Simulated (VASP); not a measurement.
# Te6Mo3H (a cell with a defect) in VASP: single point with PBEsol+D3(BJ)

Aim: the single point of Te6Mo3H (a cell with a defect) with PBEsol+D3(BJ).

Program: VASP 6.6.1. These are calculated values, not measurements. Logs are shortened: lines on timing, memory, paths and dates and some standing lists are left out, and cuts for length are marked.

## (1) The cell of the first run

The cell holds a defect, 10 atoms: a = 3.433 Å, b = 3.433 Å, c = 20.770 Å, α = 90.00°, β = 90.00°, γ = 120.00°.

## (2) Single point, PBEsol+D3(BJ)

The input, INCAR:

```
SYSTEM = Te6Mo3H
PREC = Accurate ; ENCUT = 400
EDIFF = 1E-6 ; ISMEAR = 0
SIGMA = 0.05 ; LREAL = .FALSE.
LASPH = .TRUE. ; NELM = 120
ALGO = Normal ; ISIF = 2
LWAVE = .FALSE. ; LCHARG = .FALSE.
GGA = PS ; IVDW = 12
NBANDS = 50 ; GGA_COMPAT = .FALSE.
```

The input, KPOINTS:

```
Automatic mesh
0
G
  9 9 2
  0 0 0
```

The input, POSCAR:

```
Te6Mo3H
1.0
    3.4334342720      0.0000000000      0.0000000000
   -1.7167171360      2.9734413017      0.0000000000
    0.0000000000      0.0000000000     20.7704294686
Te Mo H
6 3 1
Direct
    0.0000000000      0.0000000000      0.9125759363
    0.3333333333      0.6666666667      0.5917818730
    0.3333333333      0.6666666667      0.2333053354
    0.3333333333      0.6666666667      0.7666946646
    0.3333333333      0.6666666667      0.4082181270
    0.0000000000      0.0000000000      0.0874240637
    0.0000000000      0.0000000000      0.6791511892
    0.0000000000      0.0000000000      0.3208488108
    0.3333333333      0.6666666667      0.0000000000
    0.4476901700      0.2238450850      0.0023436347
```

Potentials or basis: VASP PAW PBE potentials, release 64 (Te, Mo_sv, H).

Command:

```console
$ cat potpaw_PBE.64/Te/POTCAR potpaw_PBE.64/Mo_sv/POTCAR potpaw_PBE.64/H/POTCAR > POTCAR
$ mpirun -np 1 vasp_std > vasp.out
```

OUTCAR:

```text
SYSTEM = Te6Mo3H
   PREC = Accurate
   ENCUT = 400
   EDIFF = 1E-6
   ISMEAR = 0
   LREAL = .FALSE.
   LASPH = .TRUE.
   NELM = 120
   ISIF = 2
   GGA = PS
   IVDW = 12
 IVDW          = 12

 ion  position               nearest neighbor table
   1  0.000  0.000  0.913-   9 2.69   9 2.69   9 2.69   4 3.62   4 3.62   4 3.62   6 3.63
   2  0.333  0.667  0.592-   7 2.69   7 2.69   7 2.69   4 3.63
   3  0.333  0.667  0.233-   8 2.69   8 2.69   8 2.69   6 3.62   6 3.62   6 3.62   5 3.63
   4  0.333  0.667  0.767-   7 2.69   7 2.69   7 2.69   1 3.62   1 3.62   1 3.62   2 3.63
   5  0.333  0.667  0.408-   8 2.69   8 2.69   8 2.69   3 3.63
   6  0.000  0.000  0.087-  10 2.21   9 2.69   9 2.69   9 2.69   3 3.62   3 3.62   3 3.62   1 3.63

   7  0.000  0.000  0.679-   2 2.69   2 2.69   2 2.69   4 2.69   4 2.69   4 2.69
   8  0.000  0.000  0.321-   5 2.69   5 2.69   5 2.69   3 2.69   3 2.69   3 2.69
   9  0.333  0.667  0.000-  10 1.75  10 1.75   6 2.69   1 2.69   1 2.69   6 2.69   1 2.69   6 2.69

  10  0.448  0.224  0.002-   9 1.75   9 1.75   6 2.21

  LATTYP: Found a hexagonal cell.
 ALAT       =     3.4334342720
 C/A-ratio  =     6.0494617992

  Lattice vectors:

 A1 = (   3.4334342720,   0.0000000000,   0.0000000000)
 A2 = (  -1.7167171360,   2.9734413017,   0.0000000000)
 A3 = (   0.0000000000,   0.0000000000,  20.7704294686)

Analysis of symmetry for initial positions (statically):
=====================================================================
 Subroutine PRICEL returns:
 Original cell was already a primitive cell.

 Routine SETGRP: Setting up the symmetry group for a
 hexagonal supercell.

 Subroutine GETGRP returns: Found  2 space group operations
 (whereof  2 operations were pure point group operations)
 out of a pool of 24 trial point group operations.

The static configuration has the point symmetry C_1h.

Analysis of symmetry for dynamics (positions and initial velocities):
=====================================================================
 Subroutine PRICEL returns:
 Original cell was already a primitive cell.

 Routine SETGRP: Setting up the symmetry group for a
 hexagonal supercell.

 Subroutine GETGRP returns: Found  2 space group operations
 (whereof  2 operations were pure point group operations)
 out of a pool of 24 trial point group operations.

The dynamic configuration has the point symmetry C_1h.

 Subroutine INISYM returns: Found  2 space group operations
 (whereof  2 operations are pure point group operations),
 and found     1 'primitive' translations

----------------------------------------------------------------------------------------

                                     Primitive cell

  volume of cell :     212.0477

  direct lattice vectors                    reciprocal lattice vectors
     3.433434272  0.000000000  0.000000000     0.291253573  0.168155329  0.000000000
    -1.716717136  2.973441302  0.000000000     0.000000000  0.336310658  0.000000000
     0.000000000  0.000000000 20.770429469     0.000000000  0.000000000  0.048145369

  length of vectors
     3.433434272  3.433434272 20.770429469     0.336310658  0.336310658  0.048145369

  position of ions in fractional coordinates (direct lattice)
     0.000000000  0.000000000  0.912575936
     0.333333333  0.666666667  0.591781873
     0.333333333  0.666666667  0.233305335
     0.333333333  0.666666667  0.766694665
     0.333333333  0.666666667  0.408218127
     0.000000000  0.000000000  0.087424064
     0.000000000  0.000000000  0.679151189
     0.000000000  0.000000000  0.320848811
     0.333333333  0.666666667  0.000000000
     0.447690170  0.223845085  0.002343635

  ion indices of the primitive-cell ions
   primitive index   ion index
                 1           1
                 2           2
                 3           3
                 4           4
                 5           5
                 6           6
                 7           7
                 8           8
                 9           9
                10          10

----------------------------------------------------------------------------------------

 KPOINTS: Automatic mesh

Automatic generation of k-mesh.
 Grid dimensions read from file:
 generate k-points for:    9    9    2

 Generating k-lattice:

  Cartesian coordinates                     Fractional coordinates (reciprocal lattice)
     0.032361508  0.018683925  0.000000000     0.111111111  0.000000000  0.000000000
     0.000000000  0.037367851  0.000000000     0.000000000  0.111111111  0.000000000
     0.000000000  0.000000000  0.024072685     0.000000000  0.000000000  0.500000000

  Length of vectors
     0.037367851  0.037367851  0.024072685

  Shift w.r.t. Gamma in fractional coordinates (k-lattice)
     0.000000000  0.000000000  0.000000000

 Subroutine IBZKPT returns following result:
 ===========================================

 Found     50 irreducible k-points:

 Following reciprocal coordinates:
            Coordinates               Weight
  0.000000  0.000000  0.000000      1.000000
  0.111111  0.000000  0.000000      2.000000
  0.000000  0.111111  0.000000      4.000000
  0.222222  0.000000  0.000000      2.000000
  0.000000  0.222222  0.000000      4.000000
  0.333333  0.000000  0.000000      2.000000
[... 16 lines left out ...]
 -0.222222 -0.444444  0.000000      4.000000
  0.444444  0.333333  0.000000      4.000000
 [... further k-points ...]
   k-points           NKPTS =     50   k-points in BZ     NKDIM =     50   number of bands    NBANDS=     50
   number of dos      NEDOS =    301   number of ions     NIONS =     10
   total plane-waves  NPLWV =  80640
   dimension x,y,z NGX =    24 NGY =   24 NGZ =  140
   dimension x,y,z NGXF=    48 NGYF=   48 NGZF=  280
   ions per type =               6   3   1
   NGX,Y,Z   is equivalent  to a cutoff of  11.62, 11.62, 11.21 a.u.
   NGXF,Y,Z  is equivalent  to a cutoff of  23.24, 23.24, 22.41 a.u.
 SYSTEM =  Te6Mo3H
   PREC   = accura    normal or accurate (medium, high low for compatibility)
   ISTART =      0    job   : 0-new  1-cont  2-samecut
   ICHARG =      2    charge: 1-file 2-atom 10-const
   ISPIN  =      1    spin polarized calculation?
   LNONCOLLINEAR =      F non collinear calculations
   LSORBIT =      F    spin-orbit coupling
   LASPH  =      T    aspherical Exc in radial PAW
   ENCUT  =  400.0 eV  29.40 Ry    5.42 a.u.   5.60  5.60 33.87*2*pi/ulx,y,z
   NELM   =    120;   NELMIN=  2; NELMDL= -5     # of ELM steps
   EDIFF  = 0.1E-05   stopping-criterion for ELM
   LREAL  =      F    real-space projection
   EDIFFG = 0.1E-04   stopping-criterion for IOM
   NSW    =      0    number of steps for IOM
   IBRION =     -1    ionic relax: 0-MD 1-quasi-New 2-CG
   NFREE  =      0    steps in history (QN), initial steepest desc. (CG)
   ISIF   =      2    stress and relaxation
   ISYM   =      2    0-nonsym 1-usesym 2-fastsym
   POTIM  = 0.5000    time-step for ionic-motion
   TEBEG  =    0.0;   TEEND  =   0.0 temperature during run
   PSTRESS=    0.0 pullay stress
   NELECT =      79.0000    total number of electrons
   NUPDOWN=      -1.0000    fix difference up-down
   EMIN   =  10.00;   EMAX   =-10.00  energy-range for DOS
   EFERMI =   0.00;   METHOD = LEGACY
   ISMEAR =     0;   SIGMA  =   0.05  broadening in eV -4-tet -1-fermi 0-gaus
   EFERMI_NEDOS =   21; number of points for ismear=-14 and -15
   IALGO  =     38    algorithm
   IMIX   =      4    mixing-type and parameters
     AMIX     =   0.40;   BMIX     =  1.00
     AMIX_MAG =   1.60;   BMIX_MAG =  1.00
  volume/ion in A,a.u.               =      21.20       143.10
  Fermi-wavevector in a.u.,A,eV,Ry     =   1.177984  2.226067 18.880069  1.387646
  Thomas-Fermi vector in A             =   2.314321
   LORBIT       =      0    0 simple, 1 ext, 2 COOP (PROOUT), +10 PAW based schemes
   GGA     = PS    functional components
   LHFCALC =     F    Hartree Fock is set to
   AEXX    =    0.0000 exact exchange contribution
   IVDW    =    12    specifies the selected vdW correction
   LEPSILON=     F    determine dielectric tensor
   LRPA    =     F    only Hartree local field effects (RPA)
 non-spin polarized calculation
 Gauss-broadening in eV      SIGMA  =   0.05
  energy-cutoff  :      400.00
  volume of cell :      212.05
 maximum number of plane-waves:      3908
   NGX = 11   NGY = 11   NGZ = 67

 number of electron      78.9999990 magnetization

 Free energy of the ion-electron system (eV)
  ---------------------------------------------------
  ext. energy  EPLUGINS =         0.00000000
  ---------------------------------------------------
  free energy    TOTEN  =       -61.09075167 eV

  energy without entropy =      -61.08612297  energy(sigma->0) =      -61.08843732

 E-fermi :   9.5598     XC(G=0): -10.9033

 val. band max:        9.5554694109   @ k =  -0.1111  -0.4444   0.5000
 cond. band min:       9.5957567583   @ k =   0.0000   0.3333   0.0000
 fundamental gap:      0.0402873474
 Fermi energy:         9.5598056180

 k-point     1 :       0.0000    0.0000    0.0000
  band No.  band energies     occupation
      1     -51.9183      2.00000
      2     -51.6411      2.00000
      3     -51.6310      2.00000
      4     -26.1972      2.00000
      5     -26.1317      2.00000
      6     -25.9692      2.00000
[... 42 lines left out ...]
     49      12.5601      0.00000
     50      12.6382      0.00000

 k-point     2 :       0.1111    0.0000    0.0000
  band No.  band energies     occupation
      1     -51.9165      2.00000
      2     -51.6395      2.00000
      3     -51.6293      2.00000
      4     -26.2020      2.00000
      5     -26.1269      2.00000
      6     -25.9908      2.00000
[... 1158 lines left out ...]
 k-point    24 :       0.4444    0.3333    0.0000
  band No.  band energies     occupation
      1     -51.9000      2.00000
      2     -51.6261      2.00000
      3     -51.6160      2.00000
      4     -26.3811      2.00000
      5     -26.0878      2.00000
      6     -26.0777      2.00000
[... 42 lines left out ...]
     49      12.3017      0.00000
     50      12.3520      0.00000

 [... further k-points ...]

------------------------ aborting loop because EDIFF is reached ----------------------------------------

 Edisp (eV)   -5.04232

 E8    (eV) :    -3.4306

  FORCE on cell =-STRESS in cart. coord.  units (eV):
  Direction    XX          YY          ZZ          XY          YZ          ZX
  --------------------------------------------------------------------------------------
  -------------------------------------------------------------------------------------
  Total       2.84179     3.65273     4.71031    -0.70230    -0.05656    -0.09797
  in kB      21.47179    27.59905    35.58986    -5.30636    -0.42738    -0.74025
  external pressure =       28.22 kB  Pullay stress =        0.00 kB

 VOLUME and BASIS-vectors are now :
 -----------------------------------------------------------------------------
  energy-cutoff  :      400.00
  volume of cell :      212.05
      direct lattice vectors                 reciprocal lattice vectors
     3.433434272  0.000000000  0.000000000     0.291253573  0.168155329  0.000000000
    -1.716717136  2.973441302  0.000000000     0.000000000  0.336310658  0.000000000
     0.000000000  0.000000000 20.770429469     0.000000000  0.000000000  0.048145369

 POSITION                                       TOTAL-FORCE (eV/Angst)
 -----------------------------------------------------------------------------------
      0.00000      0.00000     18.95459        -0.431970     -0.249398     -1.407632
     -0.00000      1.98229     12.29156        -0.005706     -0.003294     -0.040861
     -0.00000      1.98229      4.84585         0.007933      0.004580     -0.075246
     -0.00000      1.98229     15.92458         0.006325      0.003652      0.074422
     -0.00000      1.98229      8.47887        -0.005723     -0.003304      0.042862
      0.00000      0.00000      1.81584        -0.519176     -0.299747      1.495421
      0.00000      0.00000     14.10626         0.009081      0.005243      0.008784
      0.00000      0.00000      6.66417         0.009876      0.005702     -0.013406
     -0.00000      1.98229      0.00000        -0.048670     -0.028100     -0.008014
      1.15284      0.66559      0.04868         0.978030      0.564666     -0.076330
 -----------------------------------------------------------------------------------
    total drift:                               -0.000016     -0.000010     -0.000181

  FREE ENERGIE OF THE ION-ELECTRON SYSTEM (eV)
  ---------------------------------------------------
  free  energy   TOTEN  =       -66.1330735363 eV

  energy  without entropy=      -66.1284448344  energy(sigma->0) =      -66.13075919
```

Run time: 5.8 min. Hardware: 1 thread of Oxide Virtual Turin-like, shared host; peak memory 0.43 GiB.

What came out:

```yaml
Free_energy: -66.1331 eV
Pressure: 2.8 GPa
Largest_force: 1.611 eV/Å
Band_gap_on_the_k_mesh: zero (an odd number of electrons rules out a gap without spin polarisation)
Dispersion_energy_per_atom: -0.504 eV
```

Forces on the atoms (eV/Å):
```
Te  -0.432 -0.249 -1.408
Te  -0.006 -0.003 -0.041
Te   0.008  0.005 -0.075
Te   0.006  0.004  0.074
Te  -0.006 -0.003  0.043
Te  -0.519 -0.300  1.495
Mo   0.009  0.005  0.009
Mo   0.010  0.006 -0.013
Mo  -0.049 -0.028 -0.008
H    0.978  0.565 -0.076
```

Caveat: the PAW data sets were made with another functional, which shifts forces and pressure a little; spin-orbit coupling is left out, which moves the levels of the heavy elements; an odd number of electrons without spin polarisation forces a metal; a magnetic or distorted state may lie lower.

The gap in the log of VASP goes by the Fermi energy; the results here count the filled bands.